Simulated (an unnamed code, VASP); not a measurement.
**One calculation of CaGe4N, two programs**

INCAR

```
ALGO = Normal ; EDIFF = 1E-7
EDIFFG = -0.01 ; ENCUT = 600
GGA = PE ; IBRION = 2
ISIF = 3 ; ISMEAR = 0
LASPH = True ; LCHARG = False
LREAL = False ; LWAVE = False
NELM = 80 ; NSW = 100
PREC = Accurate ; SIGMA = 0.1
```

KPOINTS

```
k-points
0
Gamma
  8 8 8
```

File POSCAR:

```
CaGe4N
1.0
    0.0000000000      3.9333667900      3.9333667900
    3.9333667900      0.0000000000      3.9333667900
    3.9333667900      3.9333667900      0.0000000000
Ca Ge N
1 4 1
Direct
    0.0000000000      0.0000000000      0.0000000000
    0.1250000000      0.6250000000      0.6250000000
    0.6250000000      0.6250000000      0.6250000000
    0.6250000000      0.1250000000      0.6250000000
    0.6250000000      0.6250000000      0.1250000000
    0.2500000000      0.2500000000      0.2500000000
```

Input for the unnamed code:

```yaml
crystal:
  lattice:
    - [0.0, 3.93336679, 3.93336679]
    - [3.93336679, 0.0, 3.93336679]
    - [3.93336679, 3.93336679, 0.0]
  atoms:
    - { symbol: Ca, position: [0.0, 0.0, 0.0] }
    - { symbol: Ge, position: [0.125, 0.625, 0.625] }
    - { symbol: Ge, position: [0.625, 0.625, 0.625] }
    - { symbol: Ge, position: [0.625, 0.125, 0.625] }
    - { symbol: Ge, position: [0.625, 0.625, 0.125] }
    - { symbol: "N", position: [0.25, 0.25, 0.25] }
basis:
  ecutwfc: 420
kpoints:
  mp_grid: { grid: [8, 8, 8] }
hamiltonian:
  xc: pbe
scf:
  occupations: { method: gaussian, width: 0.1 }
output:
  forces: true
  stress: true
  eigenvalues: true
  write_density: true
  write_potential: true
  elf: true
  volumetric_format: npy
relax:
  adjacent_minimum: "off"
  f_tol: 0.01
  max_steps: 80
  cell: { stress_tol: 0.05 }
```

Change from the starting cell: species swapped into the ZrZnNi4 type (F-43m, No. 216).

Alike in both runs: task relaxation of cell and atoms; functional PBE; k mesh 8 × 8 × 8; occupations gaussian, width 0.1 eV; no spin polarisation.

```csv
,VASP,unnamed code
version,VASP 6.6.1,unnamed code
potentials or method,"VASP PAW PBE potentials, release 64 (Ca_sv, Ge_d, N)","scalar-relativistic, plane waves, PAW"
plane-wave cutoff (eV),600,420
valence electrons in the cell,71,71
```

|  | VASP | unnamed code | unnamed code less VASP |
| --- | --- | --- | --- |
| gap on the k mesh at the Fermi level, each at its own relaxed structure (eV) | none | none | - |
| relaxed volume (Å³/atom) | 18.80 | 18.82 | +0.015 |
| relaxed length of the cell vector where the two differ most in proportion (Å) | 5.424 | 5.425 | +0.0014 |

A gap of «none» marks a metal or a gap that the smearing closes.

Time and hardware:

- unnamed code: 174 s of wall time on 1 thread of an Intel Xeon at 2.5 GHz (Skylake/Cascade Lake), started by `dft run input.yaml --threads 1 --pin off --max-ram 2560MiB --backend cpu --events-out ev --progress --plain --runs-dir out`.

Each run was timed once on a shared host, so it is rough. The unnamed code's time covers its whole relaxation, of 7 steps. The unnamed code was a development build. These times show the scale of the cost.
